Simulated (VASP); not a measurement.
# PbF2 (Fm-3m) in VASP: further runs

Runs on PbF2. Level: PBE. Tasks: relaxation of cell and atoms, single point.

All numbers are computed with VASP 6.6.1; they aren't measurements. Logs are shortened: lines on timing, memory, paths and dates and some standing lists are left out, and cuts for length are marked.

**1. The cell of the first run**

Symmetry: Fm-3m, No. 225, cubic system. Conventional cell: a = 5.916 Å, b = 5.916 Å, c = 5.916 Å, α = 90.00°, β = 90.00°, γ = 90.00°. Within 3.4 Å of Pb (site symmetry m-3m) lie 8 F at 2.56 Å. Within 3.4 Å of F (site symmetry -43m) lie 4 Pb at 2.56 Å and 6 F at 2.96 Å.

**2. Relaxation of cell and atoms, PBE**

INCAR reads:

```
PREC     = Accurate       # precision mode
ENCUT    = 600            # plane-wave cutoff, eV
EDIFF    = 1E-7           # SCF threshold, eV
ISMEAR   = 0              # smearing method
SIGMA    = 0.02           # smearing width, eV
LREAL    = F              # projectors in reciprocal space
LASPH    = T              # aspherical terms in the spheres
NELM     = 120            # most SCF steps
ALGO     = Normal         # electronic algorithm
ISIF     = 3              # what is computed and relaxed
LWAVE    = F              # write WAVECAR
LCHARG   = F              # write CHGCAR
GGA      = PE             # functional
IBRION   = 2              # ionic algorithm
NSW      = 100            # ionic steps
EDIFFG   = -0.002         # ionic threshold
GGA_COMPAT= F            
NELMIN   = 4
```

KPOINTS reads:

```
regular mesh
0
Gamma
  8 8 8
```

POSCAR reads:

```
PbF2
1.0
    0.0000000000      2.9579484300      2.9579484300
    2.9579484300      0.0000000000      2.9579484300
    2.9579484300      2.9579484300      0.0000000000
Pb F
1 2
Direct
    0.0000000000      0.0000000000      0.0000000000
    0.7500000000      0.7500000000      0.7500000000
    0.2500000000      0.2500000000      0.2500000000
```

Potentials or basis: VASP PAW PBE potentials, release 64 (Pb_d, F).

Launch:

```bash
$ cat potpaw_PBE.64/Pb_d/POTCAR potpaw_PBE.64/F/POTCAR > POTCAR
$ mpirun -np 1 vasp_std > vasp.out
```

OUTCAR:

```text
PREC = Accurate
   ENCUT = 600
   EDIFF = 1E-7
   ISMEAR = 0
   LREAL = F
   LASPH = T
   NELM = 120
   ISIF = 3
   GGA = PE
   IBRION = 2
   NSW = 100
   EDIFFG = -0.002
   NELMIN = 4

 ion  position               nearest neighbor table
   1  0.000  0.000  0.000-   2 2.56   2 2.56   2 2.56   2 2.56   3 2.56   3 2.56   3 2.56   3 2.56

   2  0.750  0.750  0.750-   1 2.56   1 2.56   1 2.56   1 2.56
   3  0.250  0.250  0.250-   1 2.56   1 2.56   1 2.56   1 2.56

  LATTYP: Found a face centered cubic cell.
 ALAT       =     5.9158968600

  Lattice vectors:

 A1 = (   0.0000000000,   2.9579484300,   2.9579484300)
 A2 = (   2.9579484300,   0.0000000000,   2.9579484300)
 A3 = (   2.9579484300,   2.9579484300,   0.0000000000)

Analysis of symmetry for initial positions (statically):
=====================================================================
 Subroutine PRICEL returns:
 Original cell was already a primitive cell.

 Routine SETGRP: Setting up the symmetry group for a
 face centered cubic supercell.

 Subroutine GETGRP returns: Found 48 space group operations
 (whereof 48 operations were pure point group operations)
 out of a pool of 48 trial point group operations.

The static configuration has the point symmetry O_h .

Analysis of symmetry for dynamics (positions and initial velocities):
=====================================================================
 Subroutine PRICEL returns:
 Original cell was already a primitive cell.

 Routine SETGRP: Setting up the symmetry group for a
 face centered cubic supercell.

 Subroutine GETGRP returns: Found 48 space group operations
 (whereof 48 operations were pure point group operations)
 out of a pool of 48 trial point group operations.

The dynamic configuration has the point symmetry O_h .

 Subroutine INISYM returns: Found 48 space group operations
 (whereof 48 operations are pure point group operations),
 and found     1 'primitive' translations

----------------------------------------------------------------------------------------

                                     Primitive cell

  volume of cell :      51.7609

  direct lattice vectors                    reciprocal lattice vectors
     0.000000000  2.957948430  2.957948430    -0.169036077  0.169036077  0.169036077
     2.957948430  0.000000000  2.957948430     0.169036077 -0.169036077  0.169036077
     2.957948430  2.957948430  0.000000000     0.169036077  0.169036077 -0.169036077

  length of vectors
     4.183170787  4.183170787  4.183170787     0.292779075  0.292779075  0.292779075

  position of ions in fractional coordinates (direct lattice)
     0.000000000  0.000000000  0.000000000
     0.750000000  0.750000000  0.750000000
     0.250000000  0.250000000  0.250000000

  ion indices of the primitive-cell ions
   primitive index   ion index
                 1           1
                 2           2
                 3           3

----------------------------------------------------------------------------------------

 KPOINTS: regular mesh

Automatic generation of k-mesh.
 Grid dimensions read from file:
 generate k-points for:    8    8    8

 Generating k-lattice:

  Cartesian coordinates                     Fractional coordinates (reciprocal lattice)
    -0.021129510  0.021129510  0.021129510     0.125000000  0.000000000  0.000000000
     0.021129510 -0.021129510  0.021129510     0.000000000  0.125000000  0.000000000
     0.021129510  0.021129510 -0.021129510     0.000000000  0.000000000  0.125000000

  Length of vectors
     0.036597384  0.036597384  0.036597384

  Shift w.r.t. Gamma in fractional coordinates (k-lattice)
     0.000000000  0.000000000  0.000000000

 Subroutine IBZKPT returns following result:
 ===========================================

 Found     29 irreducible k-points:

 Following reciprocal coordinates:
            Coordinates               Weight
  0.000000  0.000000  0.000000      1.000000
  0.125000  0.000000  0.000000      8.000000
  0.250000  0.000000  0.000000      8.000000
  0.375000  0.000000  0.000000      8.000000
  0.500000  0.000000  0.000000      4.000000
  0.125000  0.125000  0.000000      6.000000
[... 16 lines left out ...]
  0.500000  0.250000  0.125000     48.000000
 -0.375000  0.250000  0.125000     24.000000
 [... further k-points ...]
   k-points           NKPTS =     29   k-points in BZ     NKDIM =     29   number of bands    NBANDS=     18
   number of dos      NEDOS =    301   number of ions     NIONS =      3
   total plane-waves  NPLWV =  46656
   dimension x,y,z NGX =    36 NGY =   36 NGZ =   36
   dimension x,y,z NGXF=    72 NGYF=   72 NGZF=   72
   ions per type =               1   2
   NGX,Y,Z   is equivalent  to a cutoff of  14.31, 14.31, 14.31 a.u.
   NGXF,Y,Z  is equivalent  to a cutoff of  28.61, 28.61, 28.61 a.u.
 SYSTEM =  unknown system
   PREC   = accura    normal or accurate (medium, high low for compatibility)
   ISTART =      0    job   : 0-new  1-cont  2-samecut
   ICHARG =      2    charge: 1-file 2-atom 10-const
   ISPIN  =      1    spin polarized calculation?
   LNONCOLLINEAR =      F non collinear calculations
   LSORBIT =      F    spin-orbit coupling
   LASPH  =      T    aspherical Exc in radial PAW
   ENCUT  =  600.0 eV  44.10 Ry    6.64 a.u.   8.35  8.35  8.35*2*pi/ulx,y,z
   NELM   =    120;   NELMIN=  4; NELMDL= -5     # of ELM steps
   EDIFF  = 0.1E-06   stopping-criterion for ELM
   LREAL  =      F    real-space projection
   EDIFFG = -.2E-02   stopping-criterion for IOM
   NSW    =    100    number of steps for IOM
   IBRION =      2    ionic relax: 0-MD 1-quasi-New 2-CG
   NFREE  =      1    steps in history (QN), initial steepest desc. (CG)
   ISIF   =      3    stress and relaxation
   ISYM   =      2    0-nonsym 1-usesym 2-fastsym
   POTIM  = 0.5000    time-step for ionic-motion
   TEBEG  =    0.0;   TEEND  =   0.0 temperature during run
   PSTRESS=    0.0 pullay stress
   NELECT =      28.0000    total number of electrons
   NUPDOWN=      -1.0000    fix difference up-down
   EMIN   =  10.00;   EMAX   =-10.00  energy-range for DOS
   EFERMI =   0.00;   METHOD = LEGACY
   ISMEAR =     0;   SIGMA  =   0.02  broadening in eV -4-tet -1-fermi 0-gaus
   EFERMI_NEDOS =   21; number of points for ismear=-14 and -15
   IALGO  =     38    algorithm
   IMIX   =      4    mixing-type and parameters
     AMIX     =   0.40;   BMIX     =  1.00
     AMIX_MAG =   1.60;   BMIX_MAG =  1.00
  volume/ion in A,a.u.               =      17.25       116.43
  Fermi-wavevector in a.u.,A,eV,Ry     =   1.333911  2.520727 24.209105  1.779319
  Thomas-Fermi vector in A             =   2.462733
   LORBIT       =      0    0 simple, 1 ext, 2 COOP (PROOUT), +10 PAW based schemes
   GGA     = PE    functional components
   LHFCALC =     F    Hartree Fock is set to
   AEXX    =    0.0000 exact exchange contribution
   IVDW    =     0    specifies the selected vdW correction
   LEPSILON=     F    determine dielectric tensor
   LRPA    =     F    only Hartree local field effects (RPA)
 conjugate gradient relaxation of ions
 non-spin polarized calculation
 Gauss-broadening in eV      SIGMA  =   0.02
  energy-cutoff  :      600.00
  volume of cell :       51.76
 maximum number of plane-waves:      1759
 NGX is ok and might be reduce to    36

--------------------------------------- Ionic step        1  -------------------------------------------

 number of electron      28.0000009 magnetization

 Free energy of the ion-electron system (eV)
  ---------------------------------------------------
  ext. energy  EPLUGINS =         0.00000000
  ---------------------------------------------------
  free energy    TOTEN  =       -14.33185695 eV

  energy without entropy =      -14.33185695  energy(sigma->0) =      -14.33185695

------------------------ aborting loop because EDIFF is reached ----------------------------------------

  FORCE on cell =-STRESS in cart. coord.  units (eV):
  Direction    XX          YY          ZZ          XY          YZ          ZX
  --------------------------------------------------------------------------------------
  -------------------------------------------------------------------------------------
  Total        0.9368341      0.9368341      0.9368341     -0.0000000     -0.0000000      0.0000000
  in kB       28.9982296     28.9982296     28.9982296     -0.0000000     -0.0000000      0.0000000
  external PRESSURE =      28.9982296 kB  Pullay stress =       0.0000000 kB

 VOLUME and BASIS-vectors are now :
 -----------------------------------------------------------------------------
  energy-cutoff  :      600.00
  volume of cell :       51.76
      direct lattice vectors                 reciprocal lattice vectors
     0.000000000  2.957948430  2.957948430    -0.169036077  0.169036077  0.169036077
     2.957948430  0.000000000  2.957948430     0.169036077 -0.169036077  0.169036077
     2.957948430  2.957948430  0.000000000     0.169036077  0.169036077 -0.169036077
[... 38 lines left out ...]
 POSITION                                       TOTAL-FORCE (eV/Angst)
 -----------------------------------------------------------------------------------
      3.00251      3.00251      6.00502         0.000000      0.000000      0.000000
      4.50377      4.50377      4.50377        -0.000000     -0.000000     -0.000000
      1.50126      1.50126      1.50126         0.000000      0.000000     -0.000000
 -----------------------------------------------------------------------------------
    total drift:                                0.000000      0.000000      0.000000

  FREE ENERGIE OF THE ION-ELECTRON SYSTEM (eV)
  ---------------------------------------------------
  free  energy   TOTEN  =       -14.3497261796 eV

  energy  without entropy=      -14.3497261796  energy(sigma->0) =      -14.34972618

--------------------------------------- Ionic step        3  -------------------------------------------

 number of electron      27.9999999 magnetization

 Free energy of the ion-electron system (eV)
  ---------------------------------------------------
  ext. energy  EPLUGINS =         0.00000000
  ---------------------------------------------------
  free energy    TOTEN  =       -14.35003969 eV

  energy without entropy =      -14.35003969  energy(sigma->0) =      -14.35003969

 E-fermi :   1.6547     XC(G=0):  -9.2392

 val. band max:        1.4812641648   @ k =  -0.2500   0.5000   0.2500
 cond. band min:       5.9006618220   @ k =   0.5000   0.5000   0.0000
 fundamental gap:      4.4193976572
 Fermi energy:         1.6546541195

 k-point     1 :       0.0000    0.0000    0.0000
  band No.  band energies     occupation
      1     -19.3473      2.00000
      2     -18.7855      2.00000
      3     -12.9218      2.00000
      4     -12.9218      2.00000
      5     -12.9218      2.00000
      6     -12.8787      2.00000
[... 10 lines left out ...]
     17       8.2195      0.00000
     18      12.0339      0.00000
[... 463 lines left out ...]
 k-point    24 :      -0.3750    0.2500    0.1250
  band No.  band energies     occupation
      1     -19.0664      2.00000
      2     -19.0341      2.00000
      3     -12.8957      2.00000
      4     -12.8885      2.00000
      5     -12.8550      2.00000
      6     -12.8269      2.00000
[... 10 lines left out ...]
     17       9.1076      0.00000
     18      12.4317      0.00000

 [... further k-points ...]

------------------------ aborting loop because EDIFF is reached ----------------------------------------

  FORCE on cell =-STRESS in cart. coord.  units (eV):
  Direction    XX          YY          ZZ          XY          YZ          ZX
  --------------------------------------------------------------------------------------
  -------------------------------------------------------------------------------------
  Total        0.0016717      0.0016717      0.0016717      0.0000000      0.0000000     -0.0000000
  in kB        0.0497409      0.0497409      0.0497409      0.0000000      0.0000000     -0.0000000
  external PRESSURE =       0.0497409 kB  Pullay stress =       0.0000000 kB

 VOLUME and BASIS-vectors are now :
 -----------------------------------------------------------------------------
  energy-cutoff  :      600.00
  volume of cell :       53.85
      direct lattice vectors                 reciprocal lattice vectors
     0.000000000  2.997147661  2.997147661    -0.166825281  0.166825281  0.166825281
     2.997147661 -0.000000000  2.997147661     0.166825281 -0.166825281  0.166825281
     2.997147661  2.997147661  0.000000000     0.166825281  0.166825281 -0.166825281

 POSITION                                       TOTAL-FORCE (eV/Angst)
 -----------------------------------------------------------------------------------
      0.00000      0.00000      0.00000        -0.000000      0.000000      0.000000
      4.49572      4.49572      4.49572        -0.000000     -0.000000     -0.000000
      1.49857      1.49857      1.49857         0.000000      0.000000      0.000000
 -----------------------------------------------------------------------------------
    total drift:                                0.000000      0.000000      0.000000

  FREE ENERGIE OF THE ION-ELECTRON SYSTEM (eV)
  ---------------------------------------------------
  free  energy   TOTEN  =       -14.3500396879 eV

  energy  without entropy=      -14.3500396879  energy(sigma->0) =      -14.35003969

 reached required accuracy - stopping structural energy minimisation
```

Run time: 1.7 min. Hardware: 1 thread of Intel Xeon 8481C, shared host; peak memory 0.22 GiB.

What came out:

| Item | Value |
| --- | --- |
| Free energy | -14.3500 eV |
| Relaxed volume | 17.95 Å³/atom |
| Relaxed cell | a = 4.239 Å, b = 4.239 Å, c = 4.239 Å, α = 60.00°, β = 60.00°, γ = 60.00° |
| Space group after relaxing (to 0.1 Å) | Fm-3m (No. 225) |
| Energy gained by relaxing | 6.1 meV/atom |
| Ionic steps | 3 |
| Pressure after relaxing | 0.0 GPa |
| Band gap on the k mesh | 4.42 eV (least direct gap 4.56 eV) |

Step by step:
```
step  energy change (eV)  largest force (eV/Å)  pressure (GPa)  volume (Å³)
   1              0.0000                0.0000            2.90        51.76
   2             -0.0179                0.0000           -0.35        54.14
   3             -0.0182                0.0000            0.00        53.85
```

Final structure:
```xyz
3
Lattice="0.0000 2.9971 2.9971 2.9971 0.0000 2.9971 2.9971 2.9971 0.0000" Properties=species:S:1:pos:R:3 pbc="T T T"
Pb    0.0000    0.0000    0.0000
F     4.4957    4.4957    4.4957
F     1.4986    1.4986    1.4986
```

Caveat: spin-orbit coupling is left out, which moves the levels of the heavy elements. A k mesh can miss the band edges.

[end of part 1 of 2]
